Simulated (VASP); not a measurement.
# Ir4Pt (Cmmm) in VASP: single point with PBE

Aim: the single point of Ir4Pt with PBE.

All numbers are computed with VASP 6.6.1; they aren't measurements. Logs are shortened: lines on timing, memory, paths and dates and some standing lists are left out, and cuts for length are marked.

### 1 The cell of the first run

The structure is orthorhombic, space group Cmmm (No. 65). The conventional cell has a = 7.936 Å, b = 8.240 Å, c = 2.664 Å, α = 90.00°, β = 90.00°, γ = 90.00°. Within 3.8 Å of Ir (site symmetry m2m) lie 11 Ir at 2.63 to 3.73 Å and 2 Pt at 2.66 Å. Ir (site symmetry 2mm) has 1 Pt at 2.62 Å and 7 Ir at 2.63 to 2.69 Å within 3.5 Å. Pt (site symmetry mmm) has 6 Ir at 2.62 to 2.66 Å and 2 Pt at 2.66 Å within 3.5 Å.

The cell was generated, and may not be a known phase.

### 2 Single point, PBE

Contents of INCAR:

```
PREC = Accurate
ENCUT = 500
EDIFF = 1E-6
ISMEAR = 0
SIGMA = 0.2
LREAL = False
LASPH = True
NELM = 120
ALGO = Normal
ISIF = 2
LWAVE = False
LCHARG = False
GGA = PE
NBANDS = 31
GGA_COMPAT = False
```

Contents of KPOINTS:

```
regular mesh
0
Gamma
  4 4 5
```

Contents of POSCAR:

```
Ir4Pt
1.0
    3.9677594680     -4.1202160197      0.0000000000
    3.9677594680      4.1202160197      0.0000000000
    0.0000000000      0.0000000000      2.6643685396
Ir Pt
4 1
Direct
    0.7207911354      0.2792088646      0.5000000000
    0.2792088646      0.7207911354      0.5000000000
    0.3305714698      0.3305714698      0.0000000000
    0.6694285302      0.6694285302      0.0000000000
    0.0000000000      0.0000000000      0.0000000000
```

Potentials or basis: VASP PAW PBE potentials, release 64 (Ir, Pt).

Run with:

```bash
$ cat potpaw_PBE.64/Ir/POTCAR potpaw_PBE.64/Pt/POTCAR > POTCAR
$ mpirun -np 1 vasp_std > vasp.out
```

OUTCAR:

```text
PREC = Accurate
   ENCUT = 500
   EDIFF = 1E-6
   ISMEAR = 0
   LREAL = False
   LASPH = True
   NELM = 120
   ISIF = 2
   GGA = PE

 ion  position               nearest neighbor table
   1  0.721  0.279  0.500-   3 2.63   4 2.63   3 2.63   4 2.63   5 2.66   5 2.66
   2  0.279  0.721  0.500-   3 2.63   4 2.63   3 2.63   4 2.63   5 2.66   5 2.66
   3  0.331  0.331  0.000-   5 2.62   2 2.63   1 2.63   1 2.63   2 2.63   4 2.69
   4  0.669  0.669  0.000-   5 2.62   2 2.63   1 2.63   1 2.63   2 2.63   3 2.69
   5  0.000  0.000  0.000-   3 2.62   4 2.62   1 2.66   2 2.66   1 2.66   2 2.66

  LATTYP: Found a base centered orthorhombic cell.
 ALAT       =     7.9355189360
 B/A-ratio  =     1.0384238392
 C/A-ratio  =     0.3357522754

  Lattice vectors:

 A1 = (   3.9677594680,  -4.1202160197,   0.0000000000)
 A2 = (   3.9677594680,   4.1202160197,   0.0000000000)
 A3 = (   0.0000000000,   0.0000000000,   2.6643685396)

Analysis of symmetry for initial positions (statically):
=====================================================================
 Subroutine PRICEL returns:
 Original cell was already a primitive cell.

 Routine SETGRP: Setting up the symmetry group for a
 base centered orthorhombic supercell.

 Subroutine GETGRP returns: Found  8 space group operations
 (whereof  8 operations were pure point group operations)
 out of a pool of  8 trial point group operations.

The static configuration has the point symmetry D_2h.

Analysis of symmetry for dynamics (positions and initial velocities):
=====================================================================
 Subroutine PRICEL returns:
 Original cell was already a primitive cell.

 Routine SETGRP: Setting up the symmetry group for a
 base centered orthorhombic supercell.

 Subroutine GETGRP returns: Found  8 space group operations
 (whereof  8 operations were pure point group operations)
 out of a pool of  8 trial point group operations.

The dynamic configuration has the point symmetry D_2h.

 Subroutine INISYM returns: Found  8 space group operations
 (whereof  8 operations are pure point group operations),
 and found     1 'primitive' translations

----------------------------------------------------------------------------------------

                                     Primitive cell

  volume of cell :      87.1143

  direct lattice vectors                    reciprocal lattice vectors
     3.967759468 -4.120216020  0.000000000     0.126015703 -0.121352861  0.000000000
[... 91 lines left out ...]
   NSW    =      0    number of steps for IOM
   IBRION =     -1    ionic relax: 0-MD 1-quasi-New 2-CG
   NFREE  =      0    steps in history (QN), initial steepest desc. (CG)
   ISIF   =      2    stress and relaxation
   ISYM   =      2    0-nonsym 1-usesym 2-fastsym
   POTIM  = 0.5000    time-step for ionic-motion
   TEBEG  =    0.0;   TEEND  =   0.0 temperature during run
   PSTRESS=    0.0 pullay stress
   NELECT =      46.0000    total number of electrons
   NUPDOWN=      -1.0000    fix difference up-down
   EMIN   =  10.00;   EMAX   =-10.00  energy-range for DOS
   EFERMI =   0.00;   METHOD = LEGACY
   ISMEAR =     0;   SIGMA  =   0.20  broadening in eV -4-tet -1-fermi 0-gaus
   EFERMI_NEDOS =   21; number of points for ismear=-14 and -15
   IALGO  =     38    algorithm
   IMIX   =      4    mixing-type and parameters
     AMIX     =   0.40;   BMIX     =  1.00
     AMIX_MAG =   1.60;   BMIX_MAG =  1.00
  volume/ion in A,a.u.               =      17.42       117.58
  Fermi-wavevector in a.u.,A,eV,Ry     =   1.323216  2.500517 23.822466  1.750902
  Thomas-Fermi vector in A             =   2.452841
   LORBIT       =      0    0 simple, 1 ext, 2 COOP (PROOUT), +10 PAW based schemes
   GGA     = PE    functional components
   LHFCALC =     F    Hartree Fock is set to
   AEXX    =    0.0000 exact exchange contribution
   IVDW    =     0    specifies the selected vdW correction
   LEPSILON=     F    determine dielectric tensor
   LRPA    =     F    only Hartree local field effects (RPA)
 non-spin polarized calculation
 Gauss-broadening in eV      SIGMA  =   0.20
  energy-cutoff  :      500.00
  volume of cell :       87.11
 maximum number of plane-waves:      2230
 NGX is ok and might be reduce to    42

 number of electron      46.0000007 magnetization

 Free energy of the ion-electron system (eV)
  ---------------------------------------------------
  ext. energy  EPLUGINS =         0.00000000
  ---------------------------------------------------
  free energy    TOTEN  =       -38.23490132 eV

  energy without entropy =      -38.08541789  energy(sigma->0) =      -38.16015961

 E-fermi :   7.7205     XC(G=0): -12.5106

 val. band max:        7.7165063524   @ k =   0.5000   0.5000   0.0000
 cond. band min:       7.7341400280   @ k =   0.2500   0.0000   0.4000
 fundamental gap:      0.0176336755
 Fermi energy:         7.7204722326

 k-point     1 :       0.0000    0.0000    0.0000
  band No.  band energies     occupation
      1      -1.9294      2.00000
      2       0.3917      2.00000
      3       0.5809      2.00000
      4       0.9745      2.00000
      5       1.5089      2.00000
      6       1.9437      2.00000
[... 703 lines left out ...]
     30      14.0205      0.00000
     31      14.8439      0.00000

------------------------ aborting loop because EDIFF is reached ----------------------------------------

  FORCE on cell =-STRESS in cart. coord.  units (eV):
  Direction    XX          YY          ZZ          XY          YZ          ZX
  --------------------------------------------------------------------------------------
  -------------------------------------------------------------------------------------
  Total        0.0677768      0.0120227      0.0765383      0.0000000      0.0000000      0.0000000
  in kB        1.2465288      0.2211167      1.4076661      0.0000000      0.0000000      0.0000000
  external PRESSURE =       0.9584372 kB  Pullay stress =       0.0000000 kB

 VOLUME and BASIS-vectors are now :
 -----------------------------------------------------------------------------
  energy-cutoff  :      500.00
  volume of cell :       87.11
      direct lattice vectors                 reciprocal lattice vectors
     3.967759468 -4.120216020  0.000000000     0.126015703 -0.121352861  0.000000000
     3.967759468  4.120216020  0.000000000     0.126015703  0.121352861  0.000000000
     0.000000000  0.000000000  2.664368540     0.000000000  0.000000000  0.375323453

 POSITION                                       TOTAL-FORCE (eV/Angst)
 -----------------------------------------------------------------------------------
      3.96776     -1.81941      1.33218        -0.000000     -0.080007     -0.000000
      3.96776      1.81941      1.33218        -0.000000      0.080007      0.000000
      2.62326      0.00000      0.00000        -0.084712      0.000000     -0.000000
      5.31226      0.00000      0.00000         0.084712      0.000000     -0.000000
      0.00000      0.00000      0.00000         0.000000      0.000000     -0.000000
 -----------------------------------------------------------------------------------
    total drift:                                0.000000     -0.000000      0.000000

  FREE ENERGIE OF THE ION-ELECTRON SYSTEM (eV)
  ---------------------------------------------------
  free  energy   TOTEN  =       -38.2349013209 eV

  energy  without entropy=      -38.0854178897  energy(sigma->0) =      -38.16015961
```

OSZICAR:

```text
N       E                     dE             d eps       ncg     rms          rms(c)
DAV:   1     0.441546232296E+03    0.44155E+03   -0.19945E+04  1302   0.139E+03
DAV:   2    -0.122062420967E+02   -0.45375E+03   -0.42545E+03  1330   0.414E+02
DAV:   3    -0.398274782585E+02   -0.27621E+02   -0.24161E+02  1661   0.102E+02
DAV:   4    -0.407555214707E+02   -0.92804E+00   -0.91333E+00  1440   0.204E+01
DAV:   5    -0.407790838981E+02   -0.23562E-01   -0.23549E-01  1607   0.280E+00    0.277E+01
DAV:   6    -0.385776277213E+02    0.22015E+01   -0.45432E+00  1551   0.175E+01    0.125E+01
DAV:   7    -0.386254377548E+02   -0.47810E-01   -0.22684E+00  1897   0.165E+01    0.678E+00
DAV:   8    -0.382532009557E+02    0.37224E+00   -0.10675E+00  1877   0.130E+01    0.301E+00
DAV:   9    -0.382376948012E+02    0.15506E-01   -0.76794E-02  1430   0.195E+00    0.745E-01
DAV:  10    -0.382354352271E+02    0.22596E-02   -0.10951E-02  1776   0.917E-01    0.264E-01
DAV:  11    -0.382348933418E+02    0.54189E-03   -0.21486E-03  1787   0.479E-01    0.720E-02
DAV:  12    -0.382348951413E+02   -0.17996E-05   -0.17145E-04  1437   0.977E-02    0.391E-02
DAV:  13    -0.382349027511E+02   -0.76098E-05   -0.18303E-05  1426   0.393E-02    0.143E-02
DAV:  14    -0.382349011525E+02    0.15985E-05   -0.13266E-06   847   0.916E-03    0.304E-03
DAV:  15    -0.382349013209E+02   -0.16841E-06   -0.33337E-07   721   0.493E-03
   1 F= -.38234901E+02 E0= -.38160160E+02  d E =-.149483E+00
```

It took 87 s on 1 thread of Intel Xeon 8481C, shared host; peak memory 0.2 GiB.

Results:

* Free energy: -38.2349 eV
* Pressure: 0.1 GPa
* Largest force: 0.085 eV/Å
* Band gap on the k mesh: zero (bands 23 and 24 overlap by 0.67 eV)

Forces in eV/Å, atoms in the order of the input:
```
Ir   0.000 -0.080  0.000
Ir   0.000  0.080  0.000
Ir  -0.085  0.000  0.000
Ir   0.085  0.000  0.000
Pt   0.000  0.000  0.000
```

Caveat: the k points lie up to 0.47 Å⁻¹ apart, too coarse for converged energies and pressures of a metal; spin-orbit coupling is left out, which moves the levels of the heavy elements.
